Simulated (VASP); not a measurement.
# Ca2C (P222) in VASP: single point with PBE

Aim: the single point of Ca2C with PBE.

Program: VASP 6.6.1. These are calculated values, not measurements. Logs are shortened: lines on timing, memory, paths and dates and some standing lists are left out, and cuts for length are marked.

## (1) The cell of the first run

Symmetry: P222, No. 16, orthorhombic system. The conventional cell has a = 4.540 Å, b = 6.481 Å, c = 6.513 Å, α = 90.00°, β = 90.00°, γ = 90.00°. Ca (site symmetry 1) has 2 C at 2.41 to 2.99 Å within 3.2 Å. C (site symmetry 2) has 1 C at 1.27 Å within 1.7 Å.

The cell was generated, and may not be a known phase.

## (2) Single point, PBE

Input file INCAR:

```
  ALGO = Normal
  EDIFF = 1E-6
  ENCUT = 600
  GGA = PE
  GGA_COMPAT = False
  ISIF = 2
  ISMEAR = 0
  LASPH = True
  LCHARG = True
  LELF = True
  LREAL = False
  LVHAR = True
  LWAVE = False
  NBANDS = 33
  NELM = 120
  PREC = Accurate
  SIGMA = 0.1
```

Input file KPOINTS:

```
k-points
0
Gamma
  4 4 4
```

Input file POSCAR:

```
Ca2C
1.0
    6.4813738575      0.0000000000      0.0000000000
    0.0000000000      4.5399479848      0.0000000000
    0.0000000000      0.0000000000      6.5126598844
Ca C
4 2
Direct
    0.7457339600      0.7300119480      0.2544941032
    0.7457339600      0.2699880520      0.7455058968
    0.2542660400      0.7300119480      0.7455058968
    0.2542660400      0.2699880520      0.2544941032
    0.0000000000      0.8603266805      0.0000000000
    0.0000000000      0.1396733195      0.0000000000
```

Potentials or basis: VASP PAW PBE potentials, release 64 (Ca_sv, C).

The run is started by

```bash
> cat potpaw_PBE.64/Ca_sv/POTCAR potpaw_PBE.64/C/POTCAR > POTCAR
> mpirun -np 1 vasp_std > vasp.out
```

OUTCAR:

```text
EDIFF = 1E-6
   ENCUT = 600
   GGA = PE
   ISIF = 2
   ISMEAR = 0
   LASPH = True
   LREAL = False
   NELM = 120
   PREC = Accurate

 ion  position               nearest neighbor table
   1  0.746  0.730  0.254-   5 2.41
   2  0.746  0.270  0.746-   6 2.41
   3  0.254  0.730  0.746-   5 2.41
   4  0.254  0.270  0.254-   6 2.41
   5  0.000  0.860  0.000-   6 1.27   3 2.41   1 2.41
   6  0.000  0.140  0.000-   5 1.27   4 2.41   2 2.41

  LATTYP: Found a simple orthorhombic cell.
 ALAT       =     4.5399479848
 B/A-ratio  =     1.4276317436
 C/A-ratio  =     1.4345230179

  Lattice vectors:

 A1 = (   0.0000000000,  -4.5399479848,   0.0000000000)
 A2 = (   6.4813738575,   0.0000000000,   0.0000000000)
 A3 = (   0.0000000000,   0.0000000000,   6.5126598844)

Analysis of symmetry for initial positions (statically):
=====================================================================
 Subroutine PRICEL returns:
 Original cell was already a primitive cell.

 Routine SETGRP: Setting up the symmetry group for a
 simple orthorhombic supercell.

 Subroutine GETGRP returns: Found  4 space group operations
 (whereof  4 operations were pure point group operations)
 out of a pool of  8 trial point group operations.

The static configuration has the point symmetry D_2 .

Analysis of symmetry for dynamics (positions and initial velocities):
=====================================================================
 Subroutine PRICEL returns:
 Original cell was already a primitive cell.

 Routine SETGRP: Setting up the symmetry group for a
 simple orthorhombic supercell.

 Subroutine GETGRP returns: Found  4 space group operations
 (whereof  4 operations were pure point group operations)
 out of a pool of  8 trial point group operations.

The dynamic configuration has the point symmetry D_2 .

 Subroutine INISYM returns: Found  4 space group operations
 (whereof  4 operations are pure point group operations),
 and found     1 'primitive' translations

----------------------------------------------------------------------------------------

                                     Primitive cell

  volume of cell :     191.6357

  direct lattice vectors                    reciprocal lattice vectors
     6.481373858  0.000000000  0.000000000     0.154288276  0.000000000  0.000000000
     0.000000000  4.539947985  0.000000000     0.000000000  0.220266841  0.000000000
     0.000000000  0.000000000  6.512659884     0.000000000  0.000000000  0.153547094

  length of vectors
     6.481373858  4.539947985  6.512659884     0.154288276  0.220266841  0.153547094

  position of ions in fractional coordinates (direct lattice)
     0.745733960  0.730011948  0.254494103
     0.745733960  0.269988052  0.745505897
     0.254266040  0.730011948  0.745505897
     0.254266040  0.269988052  0.254494103
     0.000000000  0.860326681  0.000000000
     0.000000000  0.139673319  0.000000000

  ion indices of the primitive-cell ions
   primitive index   ion index
                 1           1
                 2           2
                 3           3
                 4           4
                 5           5
                 6           6

----------------------------------------------------------------------------------------

 KPOINTS: k-points

Automatic generation of k-mesh.
 Grid dimensions read from file:
 generate k-points for:    4    4    4

 Generating k-lattice:

  Cartesian coordinates                     Fractional coordinates (reciprocal lattice)
     0.038572069  0.000000000  0.000000000     0.250000000  0.000000000  0.000000000
     0.000000000  0.055066710  0.000000000     0.000000000  0.250000000  0.000000000
     0.000000000  0.000000000  0.038386774     0.000000000  0.000000000  0.250000000

  Length of vectors
     0.038572069  0.055066710  0.038386774

  Shift w.r.t. Gamma in fractional coordinates (k-lattice)
     0.000000000  0.000000000  0.000000000

 Subroutine IBZKPT returns following result:
 ===========================================

 Found     27 irreducible k-points:

 Following reciprocal coordinates:
            Coordinates               Weight
  0.000000  0.000000  0.000000      1.000000
  0.250000  0.000000  0.000000      2.000000
  0.500000  0.000000  0.000000      1.000000
  0.000000  0.250000  0.000000      2.000000
  0.250000  0.250000  0.000000      4.000000
  0.500000  0.250000  0.000000      2.000000
[... 16 lines left out ...]
  0.250000  0.250000  0.500000      4.000000
  0.500000  0.250000  0.500000      2.000000
 [... further k-points ...]
   k-points           NKPTS =     27   k-points in BZ     NKDIM =     27   number of bands    NBANDS=     33
   number of dos      NEDOS =    301   number of ions     NIONS =      6
   total plane-waves  NPLWV = 104976
   dimension x,y,z NGX =    54 NGY =   36 NGZ =   54
   dimension x,y,z NGXF=   108 NGYF=   72 NGZF=  108
   ions per type =               4   2
   NGX,Y,Z   is equivalent  to a cutoff of  13.85, 13.18, 13.78 a.u.
   NGXF,Y,Z  is equivalent  to a cutoff of  27.70, 26.37, 27.57 a.u.
 SYSTEM =  unknown system
   PREC   = accura    normal or accurate (medium, high low for compatibility)
   ISTART =      0    job   : 0-new  1-cont  2-samecut
   ICHARG =      2    charge: 1-file 2-atom 10-const
   ISPIN  =      1    spin polarized calculation?
   LNONCOLLINEAR =      F non collinear calculations
   LSORBIT =      F    spin-orbit coupling
   LASPH  =      T    aspherical Exc in radial PAW
   ENCUT  =  600.0 eV  44.10 Ry    6.64 a.u.  12.94  9.07 13.01*2*pi/ulx,y,z
   NELM   =    120;   NELMIN=  2; NELMDL= -5     # of ELM steps
   EDIFF  = 0.1E-05   stopping-criterion for ELM
   LREAL  =      F    real-space projection
   EDIFFG = 0.1E-04   stopping-criterion for IOM
   NSW    =      0    number of steps for IOM
   IBRION =     -1    ionic relax: 0-MD 1-quasi-New 2-CG
   NFREE  =      0    steps in history (QN), initial steepest desc. (CG)
   ISIF   =      2    stress and relaxation
   ISYM   =      2    0-nonsym 1-usesym 2-fastsym
   POTIM  = 0.5000    time-step for ionic-motion
   TEBEG  =    0.0;   TEEND  =   0.0 temperature during run
   PSTRESS=    0.0 pullay stress
   NELECT =      48.0000    total number of electrons
   NUPDOWN=      -1.0000    fix difference up-down
   EMIN   =  10.00;   EMAX   =-10.00  energy-range for DOS
   EFERMI =   0.00;   METHOD = LEGACY
   ISMEAR =     0;   SIGMA  =   0.10  broadening in eV -4-tet -1-fermi 0-gaus
   EFERMI_NEDOS =   21; number of points for ismear=-14 and -15
   IALGO  =     38    algorithm
   IMIX   =      4    mixing-type and parameters
     AMIX     =   0.40;   BMIX     =  1.00
     AMIX_MAG =   1.60;   BMIX_MAG =  1.00
  volume/ion in A,a.u.               =      31.94       215.54
  Fermi-wavevector in a.u.,A,eV,Ry     =   1.031961  1.950123 14.489426  1.064943
  Thomas-Fermi vector in A             =   2.166135
   LORBIT       =      0    0 simple, 1 ext, 2 COOP (PROOUT), +10 PAW based schemes
   GGA     = PE    functional components
   LHFCALC =     F    Hartree Fock is set to
   AEXX    =    0.0000 exact exchange contribution
   IVDW    =     0    specifies the selected vdW correction
   LEPSILON=     F    determine dielectric tensor
   LRPA    =     F    only Hartree local field effects (RPA)
 non-spin polarized calculation
 Gauss-broadening in eV      SIGMA  =   0.10
  energy-cutoff  :      600.00
  volume of cell :      191.64
 maximum number of plane-waves:      6420
 NGX is ok and might be reduce to    54

 number of electron      48.0000006 magnetization

 Free energy of the ion-electron system (eV)
  ---------------------------------------------------
  ext. energy  EPLUGINS =         0.00000000
  ---------------------------------------------------
  free energy    TOTEN  =       -24.80123330 eV

  energy without entropy =      -24.77343252  energy(sigma->0) =      -24.78733291

 E-fermi :   2.1119     XC(G=0):  -7.8280

 val. band max:        2.1109618962   @ k =   0.2500   0.2500   0.0000
 cond. band min:       2.1153572669   @ k =   0.0000   0.2500   0.2500
 fundamental gap:      0.0043953707
 Fermi energy:         2.1118796269

 k-point     1 :       0.0000    0.0000    0.0000
  band No.  band energies     occupation
      1     -39.9074      2.00000
      2     -39.8984      2.00000
      3     -39.8981      2.00000
      4     -39.8911      2.00000
      5     -20.9702      2.00000
      6     -20.9626      2.00000
[... 25 lines left out ...]
     32       4.3704      0.00000
     33       4.5006      0.00000

 k-point     2 :       0.2500    0.0000    0.0000
  band No.  band energies     occupation
      1     -39.9061      2.00000
      2     -39.8994      2.00000
      3     -39.8974      2.00000
      4     -39.8921      2.00000
      5     -20.9643      2.00000
      6     -20.9553      2.00000
[... 25 lines left out ...]
     32       4.4247      0.00000
     33       4.5993      0.00000

 k-point     3 :       0.5000    0.0000    0.0000
  band No.  band energies     occupation
      1     -39.9033      2.00000
      2     -39.9022      2.00000
      3     -39.8953      2.00000
      4     -39.8942      2.00000
      5     -20.9521      2.00000
      6     -20.9517      2.00000
[... 25 lines left out ...]
     32       4.5083      0.00000
     33       4.5611      0.00000

 k-point     4 :       0.0000    0.2500    0.0000
  band No.  band energies     occupation
      1     -39.9050      2.00000
      2     -39.8981      2.00000
      3     -39.8979      2.00000
      4     -39.8929      2.00000
      5     -20.9668      2.00000
      6     -20.9497      2.00000
[... 25 lines left out ...]
     32       4.4786      0.00000
     33       4.5074      0.00000

 k-point     5 :       0.2500    0.2500    0.0000
  band No.  band energies     occupation
      1     -39.9040      2.00000
      2     -39.8989      2.00000
      3     -39.8974      2.00000
      4     -39.8937      2.00000
      5     -20.9677      2.00000
      6     -20.9535      2.00000
[... 604 lines left out ...]
 k-point    22 :       0.0000    0.2500    0.5000
  band No.  band energies     occupation
      1     -39.9020      2.00000
      2     -39.9011      2.00000
      3     -39.8958      2.00000
      4     -39.8950      2.00000
      5     -20.9626      2.00000
      6     -20.9598      2.00000
[... 25 lines left out ...]
     32       4.5550      0.00000
     33       4.9857      0.00000

 k-point    23 :       0.2500    0.2500    0.5000
  band No.  band energies     occupation
      1     -39.9011      2.00000
      2     -39.9002      2.00000
      3     -39.8967      2.00000
      4     -39.8958      2.00000
      5     -20.9666      2.00000
      6     -20.9647      2.00000
[... 25 lines left out ...]
     32       4.3089      0.00000
     33       4.7368      0.00000

 k-point    24 :       0.5000    0.2500    0.5000
  band No.  band energies     occupation
      1     -39.8994      2.00000
      2     -39.8984      2.00000
      3     -39.8984      2.00000
      4     -39.8977      2.00000
      5     -20.9637      2.00000
      6     -20.9633      2.00000
[... 25 lines left out ...]
     32       3.8941      0.00000
     33       4.8906      0.00000

 [... further k-points ...]

------------------------ aborting loop because EDIFF is reached ----------------------------------------

  FORCE on cell =-STRESS in cart. coord.  units (eV):
  Direction    XX          YY          ZZ          XY          YZ          ZX
  --------------------------------------------------------------------------------------
  -------------------------------------------------------------------------------------
  Total        0.2716979      0.1035638      0.0978844      0.0000000      0.0000000      0.0000000
  in kB        2.2715403      0.8658492      0.8183666      0.0000000      0.0000000      0.0000000
  external PRESSURE =       1.3185854 kB  Pullay stress =       0.0000000 kB

 VOLUME and BASIS-vectors are now :
 -----------------------------------------------------------------------------
  energy-cutoff  :      600.00
  volume of cell :      191.64
      direct lattice vectors                 reciprocal lattice vectors
     6.481373858  0.000000000  0.000000000     0.154288276  0.000000000  0.000000000
     0.000000000  4.539947985  0.000000000     0.000000000  0.220266841  0.000000000
     0.000000000  0.000000000  6.512659884     0.000000000  0.000000000  0.153547094

 POSITION                                       TOTAL-FORCE (eV/Angst)
 -----------------------------------------------------------------------------------
      4.83338      3.31422      1.65743        -0.011744     -0.009012      0.012111
      4.83338      1.22573      4.85523        -0.011744      0.009012     -0.012111
      1.64799      3.31422      4.85523         0.011744     -0.009012     -0.012111
      1.64799      1.22573      1.65743         0.011744      0.009012      0.012111
      0.00000      3.90584      0.00000         0.000000     -0.070325     -0.000000
      0.00000      0.63411      0.00000         0.000000      0.070325     -0.000000
 -----------------------------------------------------------------------------------
    total drift:                               -0.000000      0.000000      0.000000

  FREE ENERGIE OF THE ION-ELECTRON SYSTEM (eV)
  ---------------------------------------------------
  free  energy   TOTEN  =       -24.8012332952 eV

  energy  without entropy=      -24.7734325185  energy(sigma->0) =      -24.78733291
```

It took 5.8 min on 1 thread of Oxide Virtual Turin-like, shared host; peak memory 0.38 GiB.

What came out:

| Quantity | Value |
| --- | --- |
| Free energy | -24.8012 eV |
| Pressure | 0.1 GPa |
| Largest force | 0.070 eV/Å |
| Band gap on the k mesh | zero (bands 24 and 25 overlap by 0.52 eV) |

Forces in eV/Å, atoms in the order of the input:
```
Ca  -0.012 -0.009  0.012
Ca  -0.012  0.009 -0.012
Ca   0.012 -0.009 -0.012
Ca   0.012  0.009  0.012
C    0.000 -0.070  0.000
C    0.000  0.070  0.000
```

Levels at points of the mesh, in eV from the Fermi level:
| k point | band 20 | band 21 | band 22 | band 23 | band 24 | band 25 | band 26 | band 27 | band 28 | band 29 |
| --- | --- | --- | --- | --- | --- | --- | --- | --- | --- | --- |
| (0.00, 0.00, 0.00) | -4.59 | -4.46 | -2.55 | -0.18 | -0.17 | -0.10 | 0.12 | 0.80 | 1.48 | 1.87 |
| (0.50, 0.00, 0.00) | -4.55 | -4.22 | -2.09 | -1.51 | -0.02 | 0.16 | 0.27 | 1.06 | 1.29 | 1.95 |
| (0.00, 0.50, 0.00) | -4.38 | -2.54 | -1.24 | -0.97 | 0.07 | 0.08 | 0.38 | 0.44 | 0.83 | 1.24 |
| (0.50, 0.50, 0.00) | -4.41 | -2.40 | -1.35 | -0.76 | -0.24 | -0.11 | 0.45 | 0.71 | 0.92 | 1.10 |
| (0.00, 0.00, 0.50) | -4.54 | -4.22 | -2.10 | -1.50 | -0.01 | 0.17 | 0.27 | 1.05 | 1.27 | 1.94 |
| (0.50, 0.00, 0.50) | -4.65 | -4.12 | -2.00 | -1.28 | -1.26 | 0.73 | 1.09 | 1.10 | 1.77 | 1.79 |
| (0.00, 0.50, 0.50) | -4.40 | -2.40 | -1.36 | -0.77 | -0.23 | -0.10 | 0.46 | 0.72 | 0.92 | 1.10 |
| (0.50, 0.50, 0.50) | -4.43 | -2.38 | -0.76 | -0.76 | -0.47 | -0.45 | 0.13 | 0.14 | 1.18 | 1.19 |
